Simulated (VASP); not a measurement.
# Fe3N2 (Pm-3m) in VASP: a series of runs

Fe3N2 is run at these levels: PBE; tasks: single point, relaxation of cell and atoms.

All numbers are computed with VASP 6.6.1; they aren't measurements. Logs are shortened: lines on timing, memory, paths and dates and some standing lists are left out, and cuts for length are marked.

## 1. The cell of the first run

Symmetry: Pm-3m, No. 221, cubic system. The conventional cell has a = 3.727 Å, b = 3.727 Å, c = 3.727 Å, α = 90.00°, β = 90.00°, γ = 90.00°. Fe (site symmetry 4/mmm) has 2 N at 1.86 Å within 2.5 Å. Within 2.5 Å of N (site symmetry m-3m) lie 6 Fe at 1.86 Å. Within 3.5 Å of N (site symmetry m-3m) lie 12 Fe at 2.64 Å and 8 N at 3.23 Å.

The cell was generated, and may not be a known phase.

## 2. Single point, PBE, collinear spin, ferromagnetic start

The input, INCAR:

```
SYSTEM = Fe3N2
ALGO = Normal
EDIFF = 1E-6
ENCUT = 600
GGA = PE
GGA_COMPAT = .False.
ISIF = 2
ISMEAR = 0
ISPIN = 2
LASPH = .True.
LCHARG = .False.
LMAXMIX = 4
LORBIT = 11
LREAL = .False.
LWAVE = .False.
MAGMOM = 4 4 4 0 0
NBANDS = 29
NELM = 200
PREC = Accurate
SIGMA = 0.15
```

The input, KPOINTS:

```
k-points
0
Gamma
  3 3 3
  0 0 0
```

The input, POSCAR:

```
Fe3N2
1.0
    3.7267507944      0.0000000000      0.0000000000
    0.0000000000      3.7267507944      0.0000000000
    0.0000000000      0.0000000000      3.7267507944
Fe N
3 2
Direct
    0.0000000000      0.5000000000      0.5000000000
    0.5000000000      0.0000000000      0.5000000000
    0.5000000000      0.5000000000      0.0000000000
    0.5000000000      0.5000000000      0.5000000000
    0.0000000000      0.0000000000      0.0000000000
```

Potentials or basis: VASP PAW PBE potentials, release 64 (Fe, N).

On the command line:

```sh
cat potpaw_PBE.64/Fe/POTCAR potpaw_PBE.64/N/POTCAR > POTCAR
mpirun -np 1 vasp_std > vasp.out
```

OUTCAR:

```text
SYSTEM = Fe3N2
   EDIFF = 1E-6
   ENCUT = 600
   GGA = PE
   ISIF = 2
   ISMEAR = 0
   ISPIN = 2
   LASPH = .True.
   LORBIT = 11
   LREAL = .False.
   NELM = 200
   PREC = Accurate

 ion  position               nearest neighbor table
   1  0.000  0.500  0.500-   4 1.86   4 1.86   2 2.64   3 2.64   2 2.64   2 2.64   3 2.64   3 2.64
                             3 2.64   2 2.64
   2  0.500  0.000  0.500-   4 1.86   4 1.86   1 2.64   3 2.64   1 2.64   3 2.64   3 2.64   3 2.64
                             1 2.64   1 2.64
   3  0.500  0.500  0.000-   4 1.86   4 1.86   1 2.64   1 2.64   2 2.64   2 2.64   2 2.64   2 2.64
                             1 2.64   1 2.64
   4  0.500  0.500  0.500-   1 1.86   2 1.86   3 1.86   3 1.86   2 1.86   1 1.86
   5  0.000  0.000  0.000-

  LATTYP: Found a simple cubic cell.
 ALAT       =     3.7267507944

  Lattice vectors:

 A1 = (   3.7267507944,   0.0000000000,   0.0000000000)
 A2 = (   0.0000000000,   3.7267507944,   0.0000000000)
 A3 = (   0.0000000000,   0.0000000000,   3.7267507944)

Analysis of symmetry for initial positions (statically):
=====================================================================
 Subroutine PRICEL returns:
 Original cell was already a primitive cell.

 Routine SETGRP: Setting up the symmetry group for a
 simple cubic supercell.

 Subroutine GETGRP returns: Found 48 space group operations
 (whereof 48 operations were pure point group operations)
 out of a pool of 48 trial point group operations.

The static configuration has the point symmetry O_h .

Analysis of symmetry for dynamics (positions and initial velocities):
=====================================================================
 Subroutine PRICEL returns:
 Original cell was already a primitive cell.

 Routine SETGRP: Setting up the symmetry group for a
 simple cubic supercell.

 Subroutine GETGRP returns: Found 48 space group operations
 (whereof 48 operations were pure point group operations)
 out of a pool of 48 trial point group operations.

The dynamic configuration has the point symmetry O_h .

Analysis of structural, dynamic, and magnetic symmetry:
=====================================================================
 Subroutine PRICEL returns:
 Original cell was already a primitive cell.

 Routine SETGRP: Setting up the symmetry group for a
 simple cubic supercell.

 Subroutine GETGRP returns: Found 48 space group operations
 (whereof 48 operations were pure point group operations)
[... 117 lines left out ...]
   LRPA    =     F    only Hartree local field effects (RPA)
 spin polarized calculation
 Gauss-broadening in eV      SIGMA  =   0.15
  energy-cutoff  :      600.00
  volume of cell :       51.76
 maximum number of plane-waves:      1743
 NGX is ok and might be reduce to    30

 number of electron      34.0000000 magnetization      12.0000000

 number of electron      34.0000031 magnetization       7.4170823

 Free energy of the ion-electron system (eV)
  ---------------------------------------------------
  ext. energy  EPLUGINS =         0.00000000
  ---------------------------------------------------
  free energy    TOTEN  =       -37.79102513 eV

  energy without entropy =      -37.71821768  energy(sigma->0) =      -37.75462140

 E-fermi :   5.7063     XC(G=0): -12.4076

 val. band max:        5.6983784071   @ k =   0.3333   0.3333   0.0000
 cond. band min:       5.7477663498   @ k =   0.3333   0.0000   0.0000
 fundamental gap:      0.0493879427
 Fermi energy:         5.7062874501

 spin component 1

 k-point     1 :       0.0000    0.0000    0.0000
  band No.  band energies     occupation
      1     -12.2012      1.00000
      2      -8.0169      1.00000
      3       0.4835      1.00000
      4       0.4835      1.00000
      5       0.4835      1.00000
      6       1.4481      1.00000
[... 117 lines left out ...]
     28      14.4063      0.00000
     29      14.4063      0.00000
 Fermi energy:         5.7062874501

 spin component 2

 k-point     1 :       0.0000    0.0000    0.0000
  band No.  band energies     occupation
      1     -12.0339      1.00000
      2      -7.6805      1.00000
      3       0.6190      1.00000
      4       0.6190      1.00000
      5       0.6190      1.00000
      6       3.3404      1.00000
[... 117 lines left out ...]
     28      15.1927      0.00000
     29      15.1927      0.00000

------------------------ aborting loop because EDIFF is reached ----------------------------------------

  FORCE on cell =-STRESS in cart. coord.  units (eV):
  Direction    XX          YY          ZZ          XY          YZ          ZX
  --------------------------------------------------------------------------------------
  -------------------------------------------------------------------------------------
  Total        0.2500980      0.2500980      0.2500980     -0.0000000      0.0000000     -0.0000000
  in kB        7.7415821      7.7415821      7.7415821     -0.0000000      0.0000000     -0.0000000
  external PRESSURE =       7.7415821 kB  Pullay stress =       0.0000000 kB

 VOLUME and BASIS-vectors are now :
 -----------------------------------------------------------------------------
  energy-cutoff  :      600.00
  volume of cell :       51.76
      direct lattice vectors                 reciprocal lattice vectors
     3.726750794  0.000000000  0.000000000     0.268330257  0.000000000  0.000000000
     0.000000000  3.726750794  0.000000000     0.000000000  0.268330257  0.000000000
     0.000000000  0.000000000  3.726750794     0.000000000  0.000000000  0.268330257

 POSITION                                       TOTAL-FORCE (eV/Angst)
 -----------------------------------------------------------------------------------
      0.00000      1.86338      1.86338         0.000000      0.000000      0.000000
      1.86338      0.00000      1.86338         0.000000      0.000000      0.000000
      1.86338      1.86338      0.00000         0.000000      0.000000      0.000000
      1.86338      1.86338      1.86338         0.000000      0.000000      0.000000
      0.00000      0.00000      0.00000         0.000000      0.000000      0.000000
 -----------------------------------------------------------------------------------
    total drift:                                0.000000      0.000000     -0.000000

  FREE ENERGIE OF THE ION-ELECTRON SYSTEM (eV)
  ---------------------------------------------------
  free  energy   TOTEN  =       -37.7910251284 eV

  energy  without entropy=      -37.7182176803  energy(sigma->0) =      -37.75462140

 total charge

# of ion       s       p       d       tot
------------------------------------------
    1        0.388   0.532   6.338   7.257
    2        0.388   0.532   6.338   7.257
    3        0.388   0.532   6.338   7.257
    4        1.239   2.608   0.000   3.848
    5        1.325   2.055   0.000   3.380
--------------------------------------------------
tot          3.728   6.260  19.013  29.000

 magnetization (x)

# of ion       s       p       d       tot
------------------------------------------
    1        0.007   0.015   2.347   2.370
    2        0.007   0.015   2.347   2.370
    3        0.007   0.015   2.347   2.370
    4       -0.006   0.000   0.000  -0.005
    5        0.030   0.151   0.000   0.181
--------------------------------------------------
tot          0.047   0.196   7.042   7.284
```

stdout:

```text
POSCAR found type information on POSCAR FeN
 POSCAR found :  2 types and       5 ions
 scaLAPACK will be used
 LDA part: xc-table for (Slater+PW92), standard interpolation
 POSCAR, INCAR and KPOINTS ok, starting setup
 FFT: planning ... GRIDC
 FFT: planning ... GRID_SOFT
 FFT: planning ... GRID
 WAVECAR not read
 entering main loop
```

Wall time 58 s (1 thread of Intel Xeon 8481C, shared host); peak memory 0.18 GiB.

What came out:

```
Free energy                                           : -37.7910 eV
Pressure                                              : 0.8 GPa
Net moment                                            : 7.42 μB per cell
Site moments                                          : Fe +2.37; N -0.01, +0.18 μB
Valence electrons inside the program's atomic spheres : Fe 7.26; N 3.85, 3.38
```

Levels at points of the mesh, in eV from the Fermi level:
Spin up:
```tsv
k point	band 18	band 19	band 20	band 21	band 22	band 23	band 24	band 25
(0.00, 0.00, 0.00)	-1.64	-1.64	-0.88	-0.88	-0.88	-0.81	3.89	7.06
```
Spin down:
```tsv
k point	band 11	band 12	band 13	band 14	band 15	band 16
(0.00, 0.00, 0.00)	-1.39	-1.36	-1.36	-1.36	0.29	0.29
```

Caveat: the k points lie up to 0.56 Å⁻¹ apart; the run started ferromagnetic, and an antiferromagnetic order may lie lower in energy.

## 3. Relaxation of cell and atoms, PBE, collinear spin, ferromagnetic start

This run uses another cell than the first one, of 13.41 Å³/atom.

The input, INCAR:

```
PREC = Accurate
ENCUT = 600
EDIFF = 1E-7
ISMEAR = 0
SIGMA = 0.15
LREAL = False
LASPH = True
NELM = 200
ALGO = Normal
ISIF = 3
LWAVE = False
LCHARG = False
ISPIN = 2
MAGMOM = 4 4 4 0 0
LORBIT = 11
LMAXMIX = 4
GGA = PE
IBRION = 2
NSW = 36
EDIFFG = -0.08
GGA_COMPAT = False
NELMIN = 4
```

The input, KPOINTS:

```
regular mesh
0
Gamma
  3 3 3
```

Edit POSCAR of step 2 so:

```diff
@@ -2,5 +2,5 @@
 1.0
-    3.7267507944      0.0000000000      0.0000000000
-    0.0000000000      3.7267507944      0.0000000000
-    0.0000000000      0.0000000000      3.7267507944
+    4.0627055800      0.0000000000      0.0000000000
+    0.0000000000      4.0627055800      0.0000000000
+    0.0000000000      0.0000000000      4.0627055800
 Fe N
```

Potentials or basis: VASP PAW PBE potentials, release 64 (Fe, N).

On the command line:

```sh
cat potpaw_PBE.64/Fe/POTCAR potpaw_PBE.64/N/POTCAR > POTCAR
mpirun -np 1 vasp_std > vasp.out
```

Wall time 1.8 min (1 thread of Intel Xeon (Emerald Rapids), shared host); peak memory 0.21 GiB.

It converged, with:

```
Free energy                                           : -37.8114 eV
Relaxed volume                                        : 10.38 Å³/atom
Relaxed cell                                          : a = 3.731 Å, b = 3.731 Å, c = 3.731 Å, α = 90.00°, β = 90.00°, γ = 90.00°
Space group after relaxing (to 0.1 Å)                 : Pm-3m (No. 221)
Energy gained by relaxing                             : 321.0 meV/atom
Ionic steps                                           : 3
Pressure after relaxing                               : 0.3 GPa
Net moment                                            : 7.45 μB per cell
Site moments                                          : Fe +2.38; N -0.00, +0.18 μB
Valence electrons inside the program's atomic spheres : Fe 7.25; N 3.83, 3.36
```

The path:
| step | energy change (eV) | largest force (eV/Å) | pressure (GPa) | volume (Å³) |
| --- | --- | --- | --- | --- |
| 1 | 0.0000 | 0.0000 | -26.68 | 67.06 |
| 2 | -1.3649 | 0.0000 | 19.30 | 47.64 |
| 3 | -1.6052 | 0.0000 | 0.28 | 51.92 |

Final structure:
```
Fe N
1.0
     3.73065    0.00000    0.00000
     0.00000    3.73065    0.00000
     0.00000    0.00000    3.73065
Fe N
3 2
Direct
  0.00000 0.50000 0.50000
  0.50000 0.00000 0.50000
  0.50000 0.50000 0.00000
  0.50000 0.50000 0.50000
  0.00000 0.00000 0.00000
```

Levels at points of the mesh, in eV from the Fermi level:
Spin up:
| k point | band 17 | band 18 | band 19 | band 20 | band 21 | band 22 | band 23 | band 24 | band 25 | band 26 |
| --- | --- | --- | --- | --- | --- | --- | --- | --- | --- | --- |
| (0.00, 0.00, 0.00) | -1.63 | -1.63 | -1.63 | -0.88 | -0.88 | -0.88 | -0.82 | 3.86 | 7.03 | 7.03 |
Spin down:
| k point | band 9 | band 10 | band 11 | band 12 | band 13 | band 14 | band 15 | band 16 | band 17 | band 18 |
| --- | --- | --- | --- | --- | --- | --- | --- | --- | --- | --- |
| (0.00, 0.00, 0.00) | -2.00 | -2.00 | -1.39 | -1.35 | -1.35 | -1.35 | 0.30 | 0.30 | 0.78 | 0.78 |

Caveat: the k points lie up to 0.56 Å⁻¹ apart in the final cell; the volume moved by over 15 % at a fixed basis, so the end points are rough; the run started ferromagnetic, and an antiferromagnetic order may lie lower in energy. With open d or f shells a metallic result of PBE can be an artefact of self-interaction; +U or a hybrid may open a gap.
